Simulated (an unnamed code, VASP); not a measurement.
**Two plane-wave programs on AlRu**

The input INCAR:

```
SYSTEM = AlRu
  PREC = Accurate
  ENCUT = 520
  EDIFF = 1E-7
  ISMEAR = 0
  SIGMA = 0.15
  LREAL = .False.
  LASPH = .True.
  NELM = 80
  ALGO = Fast
  ISIF = 2
  LWAVE = .False.
  LCHARG = .False.
  GGA = PE
  NBANDS = 16
```

File KPOINTS:

```
Automatic mesh
0
Gamma
  20 20 20
  0 0 0
```

POSCAR

```
AlRu
1.0
    3.0040847246      0.0000000000      0.0000000000
    0.0000000000      3.0040847246      0.0000000000
    0.0000000000      0.0000000000      3.0040847246
Al Ru
1 1
Direct
   -0.0529608984     -0.0529608984     -0.0748980207
    0.5000000000      0.5000000000      0.5000000000
```

Input for the unnamed code:

```yaml
crystal:
  lattice:
    - [3.0040847246, 0.0, 0.0]
    - [0.0, 3.0040847246, 0.0]
    - [0.0, 0.0, 3.0040847246]
  atoms:
    - { symbol: Al, position: [-0.0529608984, -0.0529608984, -0.0748980207] }
    - { symbol: Ru, position: [0.5, 0.5, 0.5] }
basis:
  ecutwfc: 420
kpoints:
  mp_grid: { grid: [20, 20, 20] }
hamiltonian:
  xc: pbe
scf:
  occupations: { method: gaussian, width: 0.15 }
output:
  forces: true
  stress: true
  eigenvalues: true
```

Alike in both runs: task single point; functional PBE; k mesh 20 × 20 × 20; occupations gaussian, width 0.15 eV; no spin polarisation.

|  | VASP | unnamed code |
| --- | --- | --- |
| version | VASP 6.6.1 | unnamed code |
| potentials or method | VASP PAW PBE potentials, release 64 (Al, Ru_pv) | scalar-relativistic, plane waves, PAW |
| plane-wave cutoff (eV) | 520 | 420 |
| valence electrons in the cell | 17 | 19 |

The unnamed code gave:

```
gap on the k mesh at the Fermi level (eV)                     : none
pressure (GPa)                                                : 7.7
traceless stress, the component that is largest in VASP (GPa) : 5.74
rms of the force components (eV/Å)                            : 1.629
```

Q: What did VASP give for the same quantities?

A: gap on the k mesh at the Fermi level (eV): none; pressure (GPa): 7.7; traceless stress, the component that is largest in VASP (GPa): 5.79; rms of the force components (eV/Å): 1.641.

Atom by atom the forces differ by 0.012 eV/Å (rms over components). A gap of «none» marks a metal or a gap that the smearing closes. The functional is the same, so the differences come from potentials, cutoffs and numerics. VASP's potentials hold 17 valence electrons a cell and the unnamed code's 19, so a difference there can come from the potentials and not from the codes.

Run times:

|  | unnamed code | VASP |
| --- | --- | --- |
| wall time | 67 s | not given |
| run on | 2 threads | 1 core |
| processor | Intel Xeon at 2.5 GHz (Skylake/Cascade Lake) | Intel Xeon Platinum 8259CL (Skylake/Cascade Lake) |
| launch command | `dft run input.yaml --threads 2 --pin off --max-ram 5120MiB --backend cpu --events-out ev --progress --plain --runs-dir out` | `mpirun -np 1 vasp_std > vasp.out` |

Each time is that of a single run on a shared host, so it is rough. A time includes anything else that the run computed. The unnamed code was a development build.
